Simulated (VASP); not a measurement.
Be:

```
Be
1.0
    14.00000    0.00000    0.00000
     0.00000   14.40000    0.00000
     0.00000    0.00000   14.80000
Be
1
Direct
  0.50000 0.50000 0.50000
```

Base run:

```yaml
Program: VASP 6.6.1
Functional: PBE0
Potentials_or_basis: VASP PAW PBE potentials, release 64 (Be)
Cutoff: 520 eV
k_mesh: 1 × 1 × 1
Occupations: fermi-dirac, width 0.01 eV
Spin: collinear spin, zero start
Starting_moments: "[0.01] μB"
```

Its results: band gap on the k mesh 5.29 eV; pressure 0.0 GPa; net moment 0.00 μB per cell.

Question: The run is repeated on the same cell with these changes: functional from PBE0 to HSE06. What comes out?

Answer: Band gap on the k mesh 4.51 eV; pressure 0.0 GPa; net moment 0.00 μB per cell.

Caveats: the PAW data sets were made with another functional, which shifts forces and pressure a little.

A k mesh can miss the band edges.

Wall time of the runs: PBE0 single point, 3.1 min; HSE06 single point, 4.5 min. They ran on one MPI rank of AMD EPYC 9R45 (Zen 5). Launch command: `mpirun -np 1 vasp_gam > vasp.out`. This isn't a like-for-like benchmark. The hosts were shared, so the times are rough.
